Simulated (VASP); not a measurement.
# HfS2 in VASP: a series of runs

Runs on HfS2. Level: PBE+D3(BJ). Tasks: single point.

Program: VASP 6.6.1. These are calculated values, not measurements. Logs are shortened: lines on timing, memory, paths and dates and some standing lists are left out, and cuts for length are marked.

## 1. The cell of the first run

The cell holds a slab with vacuum, 3 atoms: a = 3.401 Å, b = 3.401 Å, c = 32.000 Å, α = 90.00°, β = 90.00°, γ = 120.00°.

## 2. Single point, PBE+D3(BJ)

Contents of INCAR:

```
PREC = Accurate ; ENCUT = 400
EDIFF = 1E-6 ; ISMEAR = 0
SIGMA = 0.02 ; LREAL = False
LASPH = True ; NELM = 120
ALGO = Normal ; ISIF = 2
LWAVE = False ; LCHARG = False
LDIPOL = True ; IDIPOL = 3
DIPOL = 0.5 0.5 0.500 ; GGA = PE
IVDW = 12 ; NBANDS = 18
GGA_COMPAT = False ; NELMDL = -8
```

Contents of KPOINTS:

```
regular mesh
0
Gamma
  9 9 1
```

Contents of POSCAR:

```
HfS2
1.0
    3.4010000000      0.0000000000      0.0000000000
   -1.7005000000      2.9453523983      0.0000000000
    0.0000000000      0.0000000000     32.0000000000
Hf S
1 2
Direct
    0.0000000000      0.0000000000      0.5000000000
    0.3333333333      0.6666666667      0.5419375000
    0.6666666667      0.3333333333      0.4580625000
```

Potentials or basis: VASP PAW PBE potentials, release 64 (Hf_pv, S).

The run is started by

```
cat potpaw_PBE.64/Hf_pv/POTCAR potpaw_PBE.64/S/POTCAR > POTCAR
mpirun -np 1 vasp_std > vasp.out
```

OUTCAR:

```text
PREC = Accurate
   ENCUT = 400
   EDIFF = 1E-6
   ISMEAR = 0
   LREAL = False
   LASPH = True
   NELM = 120
   ISIF = 2
   GGA = PE
   IVDW = 12
   NELMDL = -8
 IVDW          = 12

 ion  position               nearest neighbor table
   1  0.000  0.000  0.500-   2 2.38   3 2.38   3 2.38   2 2.38   3 2.38   2 2.38
   2  0.333  0.667  0.542-   1 2.38   1 2.38   1 2.38
   3  0.667  0.333  0.458-   1 2.38   1 2.38   1 2.38

  LATTYP: Found a hexagonal cell.
 ALAT       =     3.4010000000
 C/A-ratio  =     9.4089973537

  Lattice vectors:

 A1 = (   3.4010000000,   0.0000000000,   0.0000000000)
 A2 = (  -1.7005000000,   2.9453523983,   0.0000000000)
 A3 = (   0.0000000000,   0.0000000000,  32.0000000000)

Analysis of symmetry for initial positions (statically):
=====================================================================
 Subroutine PRICEL returns:
 Original cell was already a primitive cell.

 Routine SETGRP: Setting up the symmetry group for a
 hexagonal supercell.

 Subroutine GETGRP returns: Found 12 space group operations
 (whereof 12 operations were pure point group operations)
 out of a pool of 24 trial point group operations.

The static configuration has the point symmetry D_3d.

Analysis of symmetry for dynamics (positions and initial velocities):
=====================================================================
 Subroutine PRICEL returns:
 Original cell was already a primitive cell.

 Routine SETGRP: Setting up the symmetry group for a
 hexagonal supercell.

 Subroutine GETGRP returns: Found 12 space group operations
 (whereof 12 operations were pure point group operations)
 out of a pool of 24 trial point group operations.

The dynamic configuration has the point symmetry D_3d.

 Subroutine INISYM returns: Found 12 space group operations
 (whereof 12 operations are pure point group operations),
 and found     1 'primitive' translations

----------------------------------------------------------------------------------------

                                     Primitive cell

  volume of cell :     320.5486

  direct lattice vectors                    reciprocal lattice vectors
     3.401000000  0.000000000  0.000000000     0.294031167  0.169758974  0.000000000
    -1.700500000  2.945352398  0.000000000     0.000000000  0.339517947  0.000000000
     0.000000000  0.000000000 32.000000000     0.000000000  0.000000000  0.031250000

  length of vectors
     3.401000000  3.401000000 32.000000000     0.339517947  0.339517947  0.031250000

  position of ions in fractional coordinates (direct lattice)
     0.000000000  0.000000000  0.500000000
     0.333333333  0.666666667  0.541937500
     0.666666667  0.333333333  0.458062500

  ion indices of the primitive-cell ions
   primitive index   ion index
                 1           1
                 2           2
                 3           3

----------------------------------------------------------------------------------------

 KPOINTS: regular mesh

Automatic generation of k-mesh.
 Grid dimensions read from file:
 generate k-points for:    9    9    1

 Generating k-lattice:

  Cartesian coordinates                     Fractional coordinates (reciprocal lattice)
     0.032670130  0.018862108  0.000000000     0.111111111  0.000000000  0.000000000
     0.000000000  0.037724216  0.000000000     0.000000000  0.111111111  0.000000000
     0.000000000  0.000000000  0.031250000     0.000000000  0.000000000  1.000000000

  Length of vectors
     0.037724216  0.037724216  0.031250000

  Shift w.r.t. Gamma in fractional coordinates (k-lattice)
     0.000000000  0.000000000  0.000000000

 Subroutine IBZKPT returns following result:
 ===========================================

 Found     12 irreducible k-points:

 Following reciprocal coordinates:
            Coordinates               Weight
  0.000000  0.000000  0.000000      1.000000
  0.111111  0.000000  0.000000      6.000000
  0.222222  0.000000  0.000000      6.000000
  0.333333 -0.000000  0.000000      6.000000
  0.444444  0.000000  0.000000      6.000000
  0.111111  0.111111  0.000000      6.000000
  0.222222  0.111111  0.000000     12.000000
  0.333333  0.111111  0.000000     12.000000
  0.444444  0.111111  0.000000      6.000000
  0.222222  0.222222  0.000000      6.000000
  0.333333  0.222222  0.000000     12.000000
  0.333333  0.333333  0.000000      2.000000
   k-points           NKPTS =     12   k-points in BZ     NKDIM =     12   number of bands    NBANDS=     18
   number of dos      NEDOS =    301   number of ions     NIONS =      3
   total plane-waves  NPLWV = 120960
   dimension x,y,z NGX =    24 NGY =   24 NGZ =  210
   dimension x,y,z NGXF=    48 NGYF=   48 NGZF=  420
   ions per type =               1   2
   NGX,Y,Z   is equivalent  to a cutoff of  11.73, 11.73, 10.91 a.u.
   NGXF,Y,Z  is equivalent  to a cutoff of  23.46, 23.46, 21.82 a.u.
 SYSTEM =  unknown system
   PREC   = accura    normal or accurate (medium, high low for compatibility)
   ISTART =      0    job   : 0-new  1-cont  2-samecut
   ICHARG =      2    charge: 1-file 2-atom 10-const
   ISPIN  =      1    spin polarized calculation?
   LNONCOLLINEAR =      F non collinear calculations
   LSORBIT =      F    spin-orbit coupling
   LASPH  =      T    aspherical Exc in radial PAW
   ENCUT  =  400.0 eV  29.40 Ry    5.42 a.u.   5.55  5.55 52.18*2*pi/ulx,y,z
   NELM   =    120;   NELMIN=  2; NELMDL= -8     # of ELM steps
   EDIFF  = 0.1E-05   stopping-criterion for ELM
   LREAL  =      F    real-space projection
   EDIFFG = 0.1E-04   stopping-criterion for IOM
   NSW    =      0    number of steps for IOM
   IBRION =     -1    ionic relax: 0-MD 1-quasi-New 2-CG
   NFREE  =      0    steps in history (QN), initial steepest desc. (CG)
   ISIF   =      2    stress and relaxation
   ISYM   =      2    0-nonsym 1-usesym 2-fastsym
   POTIM  = 0.5000    time-step for ionic-motion
   TEBEG  =    0.0;   TEEND  =   0.0 temperature during run
   PSTRESS=    0.0 pullay stress
   NELECT =      22.0000    total number of electrons
   NUPDOWN=      -1.0000    fix difference up-down
   EMIN   =  10.00;   EMAX   =-10.00  energy-range for DOS
   EFERMI =   0.00;   METHOD = LEGACY
   ISMEAR =     0;   SIGMA  =   0.02  broadening in eV -4-tet -1-fermi 0-gaus
   EFERMI_NEDOS =   21; number of points for ismear=-14 and -15
   IALGO  =     38    algorithm
   IMIX   =      4    mixing-type and parameters
     AMIX     =   0.40;   BMIX     =  1.00
     AMIX_MAG =   1.60;   BMIX_MAG =  1.00
  volume/ion in A,a.u.               =     106.85       721.06
  Fermi-wavevector in a.u.,A,eV,Ry     =   0.670272  1.266630  6.112616  0.449265
  Thomas-Fermi vector in A             =   1.745740
   LORBIT       =      0    0 simple, 1 ext, 2 COOP (PROOUT), +10 PAW based schemes
   GGA     = PE    functional components
   LHFCALC =     F    Hartree Fock is set to
   AEXX    =    0.0000 exact exchange contribution
   IVDW    =    12    specifies the selected vdW correction
   LEPSILON=     F    determine dielectric tensor
   LRPA    =     F    only Hartree local field effects (RPA)
 non-spin polarized calculation
 Gauss-broadening in eV      SIGMA  =   0.02
  energy-cutoff  :      400.00
  volume of cell :      320.55
 maximum number of plane-waves:      5901
 NGX is ok and might be reduce to    24
   NGX = 11   NGY = 11   NGZ =105

 number of electron      22.0000006 magnetization

 dipolmoment           0.000000      0.000000     -0.000000 electrons x Angstroem

 Free energy of the ion-electron system (eV)
  ---------------------------------------------------
  ext. energy  EPLUGINS =         0.00000000
  ---------------------------------------------------
  free energy    TOTEN  =       -21.87793855 eV

  energy without entropy =      -21.87793855  energy(sigma->0) =      -21.87793855

 E-fermi :  -3.8588     XC(G=0):  -2.1685

 val. band max:       -3.9950425101   @ k =   0.0000   0.0000   0.0000
 cond. band min:      -2.9669286272   @ k =   0.4444   0.0000   0.0000
 fundamental gap:      1.0281138829
 Fermi energy:        -3.8588470991

 k-point     1 :       0.0000    0.0000    0.0000
  band No.  band energies     occupation
      1     -34.2248      2.00000
      2     -33.9942      2.00000
      3     -33.9942      2.00000
      4     -18.0344      2.00000
      5     -15.9303      2.00000
      6      -9.0725      2.00000
[... 10 lines left out ...]
     17       1.9263      0.00000
     18       2.0931      0.00000

 k-point     2 :       0.1111    0.0000    0.0000
  band No.  band energies     occupation
      1     -34.2134      2.00000
      2     -34.0491      2.00000
      3     -34.0058      2.00000
      4     -17.8244      2.00000
      5     -15.9690      2.00000
      6      -8.8675      2.00000
[... 10 lines left out ...]
     17       1.9175      0.00000
     18       2.2053      0.00000

 k-point     3 :       0.2222    0.0000    0.0000
  band No.  band energies     occupation
      1     -34.1919      2.00000
      2     -34.1775      2.00000
      3     -34.0351      2.00000
      4     -17.2724      2.00000
      5     -16.0557      2.00000
      6      -8.4911      2.00000
[... 10 lines left out ...]
     17       2.4747      0.00000
     18       2.6142      0.00000

 k-point     4 :       0.3333   -0.0000    0.0000
  band No.  band energies     occupation
      1     -34.3351      2.00000
      2     -34.1505      2.00000
      3     -34.0681      2.00000
      4     -16.6970      2.00000
      5     -16.0099      2.00000
      6      -8.9505      2.00000
[... 123 lines left out ...]
      4     -16.2577      2.00000
      5     -16.1512      2.00000
      6      -8.6436      2.00000
[... 10 lines left out ...]
     17       3.7546      0.00000
     18       4.3694      0.00000

 k-point    11 :       0.3333    0.2222    0.0000
  band No.  band energies     occupation
      1     -34.3720      2.00000
      2     -34.2032      2.00000
      3     -34.1196      2.00000
      4     -16.1980      2.00000
      5     -15.8200      2.00000
      6      -9.0999      2.00000
[... 10 lines left out ...]
     17       4.1987      0.00000
     18       4.8168      0.00000

 k-point    12 :       0.3333    0.3333    0.0000
  band No.  band energies     occupation
      1     -34.3037      2.00000
      2     -34.3037      2.00000
      3     -34.1143      2.00000
      4     -15.9448      2.00000
      5     -15.9448      2.00000
      6      -8.4663      2.00000
[... 10 lines left out ...]
     17       4.8590      0.00000
     18       5.1570      0.00000

------------------------ aborting loop because EDIFF is reached ----------------------------------------

 vacuum level on the upper side and lower side of the slab       (xc-potential included)        -0.006        -0.006

 Edisp (eV)   -0.80231

 E8    (eV) :    -0.3687

  FORCE on cell =-STRESS in cart. coord.  units (eV):
  Direction    XX          YY          ZZ          XY          YZ          ZX
  --------------------------------------------------------------------------------------
  -------------------------------------------------------------------------------------
  Total      10.38687    10.38687     8.94973     0.00000     0.00000     0.00000
  in kB      51.91604    51.91604    44.73287     0.00000     0.00000     0.00000
  external pressure =       49.52 kB  Pullay stress =        0.00 kB

 VOLUME and BASIS-vectors are now :
 -----------------------------------------------------------------------------
  energy-cutoff  :      400.00
  volume of cell :      320.55
      direct lattice vectors                 reciprocal lattice vectors
     3.401000000  0.000000000  0.000000000     0.294031167  0.169758974  0.000000000
    -1.700500000  2.945352398  0.000000000     0.000000000  0.339517947  0.000000000
     0.000000000  0.000000000 32.000000000     0.000000000  0.000000000  0.031250000

 POSITION                                       TOTAL-FORCE (eV/Angst)
 -----------------------------------------------------------------------------------
      0.00000      0.00000     16.00000         0.000000      0.000000      0.000000
     -0.00000      1.96357     17.34200        -0.000000     -0.000000      3.345981
      1.70050      0.98178     14.65800         0.000000      0.000000     -3.345981
 -----------------------------------------------------------------------------------
    total drift:                               -0.000000     -0.000000     -0.000000

  FREE ENERGIE OF THE ION-ELECTRON SYSTEM (eV)
  ---------------------------------------------------
  free  energy   TOTEN  =       -22.6802496739 eV

  energy  without entropy=      -22.6802496739  energy(sigma->0) =      -22.68024967

 vacuum level on the upper side and lower side of the slab         1.889         1.889
```

It took 2.1 min on 1 thread of Intel Xeon 8481C, shared host; peak memory 0.35 GiB.

Results:

| Item | Value |
| --- | --- |
| Free energy | -22.6802 eV |
| Largest force | 3.346 eV/Å |
| Band gap on the k mesh | 1.03 eV (least direct gap 1.90 eV) |
| Dispersion energy per atom | -0.267 eV |

Forces in eV/Å, atoms in the order of the input:
```
Hf   0.000  0.000  0.000
S    0.000  0.000  3.346
S    0.000  0.000 -3.346
```

Levels at points of the mesh, in eV from the valence-band top:
```tsv
k point	band 9	band 10	band 11	band 12	band 13	band 14
(0.00, 0.00, 0.00)	-1.36	0.00	0.00	1.90	1.90	2.97
```

Caveat: spin-orbit coupling is left out, which moves the levels of the heavy elements.

## 3. Single point, PBE+D3(BJ)

Contents of INCAR:

```
SYSTEM = HfS2
PREC = Accurate
ENCUT = 400
EDIFF = 1E-6
ISMEAR = 0
SIGMA = 0.02
LREAL = .FALSE.
LASPH = .TRUE.
NELM = 120
ALGO = Normal
ISIF = 2
LWAVE = .FALSE.
LCHARG = .TRUE.
LDIPOL = .TRUE.
IDIPOL = 3
DIPOL = 0.5 0.5 0.500
GGA = PE
IVDW = 12
LELF = .TRUE.
LVHAR = .TRUE.
LVACPOTAV = .TRUE.
NBANDS = 18
GGA_COMPAT = .FALSE.
NELMDL = -8
```

Contents of KPOINTS:

```
regular mesh
0
G
  9 9 1
  0 0 0
```

Contents of POSCAR:

```
HfS2
1.0
    3.4010000000      0.0000000000      0.0000000000
   -1.7005000000      2.9453523983      0.0000000000
    0.0000000000      0.0000000000     32.0000000000
Hf S
1 2
Direct
    0.0000000000      0.0000000000      0.5000000000
    0.3333333333      0.6666666667      0.5454843750
    0.6666666667      0.3333333333      0.4545156250
```

Potentials or basis: VASP PAW PBE potentials, release 64 (Hf_pv, S).

The run is started by

```
cat potpaw_PBE.64/Hf_pv/POTCAR potpaw_PBE.64/S/POTCAR > POTCAR
mpirun -np 1 vasp_std > vasp.out
```

OUTCAR:

```text
SYSTEM = HfS2
   PREC = Accurate
   ENCUT = 400
   EDIFF = 1E-6
   ISMEAR = 0
   LREAL = .FALSE.
   LASPH = .TRUE.
   NELM = 120
   ISIF = 2
   GGA = PE
   IVDW = 12
   NELMDL = -8
 IVDW          = 12

 ion  position               nearest neighbor table
   1  0.000  0.000  0.500-   2 2.44   3 2.44   3 2.44   2 2.44   3 2.44   2 2.44
   2  0.333  0.667  0.545-   1 2.44   1 2.44   1 2.44
   3  0.667  0.333  0.455-   1 2.44   1 2.44   1 2.44

  LATTYP: Found a hexagonal cell.
 ALAT       =     3.4010000000
 C/A-ratio  =     9.4089973537

  Lattice vectors:

 A1 = (   3.4010000000,   0.0000000000,   0.0000000000)
 A2 = (  -1.7005000000,   2.9453523983,   0.0000000000)
 A3 = (   0.0000000000,   0.0000000000,  32.0000000000)

Analysis of symmetry for initial positions (statically):
=====================================================================
 Subroutine PRICEL returns:
 Original cell was already a primitive cell.

 Routine SETGRP: Setting up the symmetry group for a
 hexagonal supercell.

 Subroutine GETGRP returns: Found 12 space group operations
 (whereof 12 operations were pure point group operations)
[... 158 lines left out ...]
 val. band max:       -3.9101670466   @ k =   0.0000   0.0000   0.0000
 cond. band min:      -3.2566524051   @ k =   0.4444   0.0000   0.0000
 fundamental gap:      0.6535146415
 Fermi energy:        -3.7109823786

 k-point     1 :       0.0000    0.0000    0.0000
  band No.  band energies     occupation
      1     -34.3828      2.00000
      2     -34.1763      2.00000
      3     -34.1763      2.00000
      4     -17.7096      2.00000
      5     -16.0283      2.00000
      6      -8.9962      2.00000
[... 229 lines left out ...]
      5     -15.7861      2.00000
      6      -8.2858      2.00000
[... 10 lines left out ...]
     17       4.2207      0.00000
     18       5.2233      0.00000

------------------------ aborting loop because EDIFF is reached ----------------------------------------

 Edisp (eV)   -0.78429

 E8    (eV) :    -0.3606

  FORCE on cell =-STRESS in cart. coord.  units (eV):
  Direction    XX          YY          ZZ          XY          YZ          ZX
  --------------------------------------------------------------------------------------
  -------------------------------------------------------------------------------------
  Total       6.76757     6.76757     3.99320    -0.00000     0.00000     0.00000
  in kB      33.82592    33.82592    19.95895    -0.00000     0.00000     0.00000
  external pressure =       29.20 kB  Pullay stress =        0.00 kB

 VOLUME and BASIS-vectors are now :
 -----------------------------------------------------------------------------
  energy-cutoff  :      400.00
  volume of cell :      320.55
      direct lattice vectors                 reciprocal lattice vectors
     3.401000000  0.000000000  0.000000000     0.294031167  0.169758974  0.000000000
    -1.700500000  2.945352398  0.000000000     0.000000000  0.339517947  0.000000000
     0.000000000  0.000000000 32.000000000     0.000000000  0.000000000  0.031250000

 POSITION                                       TOTAL-FORCE (eV/Angst)
 -----------------------------------------------------------------------------------
      0.00000      0.00000     16.00000         0.000000     -0.000000      0.000000
     -0.00000      1.96357     17.45550         0.000000      0.000000      1.382105
      1.70050      0.98178     14.54450        -0.000000     -0.000000     -1.382105
 -----------------------------------------------------------------------------------
    total drift:                                0.000000      0.000000      0.000000

  FREE ENERGIE OF THE ION-ELECTRON SYSTEM (eV)
  ---------------------------------------------------
  free  energy   TOTEN  =       -23.2128655303 eV

  energy  without entropy=      -23.2128655303  energy(sigma->0) =      -23.21286553

 vacuum level on the upper side and lower side of the slab         1.915         1.915
```

OSZICAR:

```text
N       E                     dE             d eps       ncg     rms          rms(c)
DAV:   1     0.108509114953E+03    0.10851E+03   -0.84084E+03   536   0.707E+02
DAV:   2    -0.107825358778E+02   -0.11929E+03   -0.11395E+03   592   0.161E+02
DAV:   3    -0.237424082222E+02   -0.12960E+02   -0.12912E+02   592   0.535E+01
[... 17 lines left out ...]
DAV:  21    -0.224285406994E+02   -0.32533E-05   -0.83722E-08   504   0.133E-03    0.148E-03
DAV:  22    -0.224285682120E+02   -0.27513E-04   -0.10666E-06   440   0.249E-03    0.101E-03
DAV:  23    -0.224285736005E+02   -0.53885E-05   -0.15396E-07   516   0.103E-03    0.719E-04
DAV:  24    -0.224285773401E+02   -0.37396E-05   -0.10631E-07   456   0.775E-04    0.347E-04
DAV:  25    -0.224285775890E+02   -0.24889E-06   -0.61633E-09   502   0.253E-04
   1 F= -.23212866E+02 E0= -.23212866E+02  d E =-.233816E-46
```

Run time: 3.2 min. Hardware: 1 thread of Intel Xeon 8481C, shared host; peak memory 0.35 GiB.

Results:

| Property | Result |
| --- | --- |
| Free energy | -23.2129 eV |
| Largest force | 1.382 eV/Å |
| Band gap on the k mesh | 0.65 eV (least direct gap 1.80 eV) |
| Dispersion energy per atom | -0.261 eV |

Forces on the atoms (eV/Å):
```
Hf   0.000  0.000  0.000
S    0.000  0.000  1.382
S    0.000  0.000 -1.382
```

Caveat: semilocal functionals underestimate gaps, and a narrow one can read as zero; spin-orbit coupling is left out, which moves the levels of the heavy elements.
